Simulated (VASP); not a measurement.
Wanted: the native input for a VASP 6.6.1 run.

```
Task                   : single point
Functional             : revPBE
Dispersion             : D3(BJ)
Potentials or basis    : VASP PAW PBE potentials, release 64 (Pt, Se)
Cutoff                 : 400 eV
k mesh                 : 9 × 9 × 1
Occupations            : gaussian, width 0.1 eV
Spin                   : no spin polarisation
Dipole correction      : yes
Further INCAR settings : ALGO = Normal; EDIFF = 1e-06; NBANDS = 18; NELMDL = -8
```

The structure of PtSe2 lies in POSCAR:

```
PtSe2
1.0
    3.5659183294      0.0000000000      0.0000000000
   -1.7829591647      3.0881758611      0.0000000000
    0.0000000000      0.0000000000     23.5292622539
Pt Se
1 2
Direct
    0.0000000000      0.0000000000      0.2553125338
    0.3333333333      0.6666666667      0.3193738523
    0.3333333333      0.6666666667      0.1912512152
```

One way to write it, as run:

INCAR

```
SYSTEM = PtSe2
  PREC = Accurate
  ENCUT = 400
  EDIFF = 1E-6
  ISMEAR = 0
  SIGMA = 0.1
  LREAL = .False.
  LASPH = .True.
  NELM = 120
  ALGO = Normal
  ISIF = 2
  LWAVE = .False.
  LCHARG = .False.
  LDIPOL = .True.
  IDIPOL = 3
  DIPOL = 0.5 0.5 0.255
  GGA = RE
  IVDW = 12
  NBANDS = 18
  GGA_COMPAT = .False.
  NELMDL = -8
```

KPOINTS

```
Automatic mesh
0
Gamma
  9 9 1
  0 0 0
```

Potentials or basis: VASP PAW PBE potentials, release 64 (Pt, Se).

Command:

```sh
$ cat potpaw_PBE.64/Pt/POTCAR potpaw_PBE.64/Se/POTCAR > POTCAR
$ mpirun -np 1 vasp_std > vasp.out
```

It gave:

| Item | Value |
| --- | --- |
| Largest force | 0.051 eV/Å |
| Band gap on the k mesh | zero (bands 11 and 12 overlap by 0.71 eV) |
| Dispersion energy per atom | -0.622 eV |

Caveat: the PAW data sets were made with another functional, which shifts forces and pressure a little; spin-orbit coupling is left out, which moves the levels of the heavy elements.

It used 100 s of CPU time on 1 thread of Intel Xeon 8481C, with other jobs on the host.
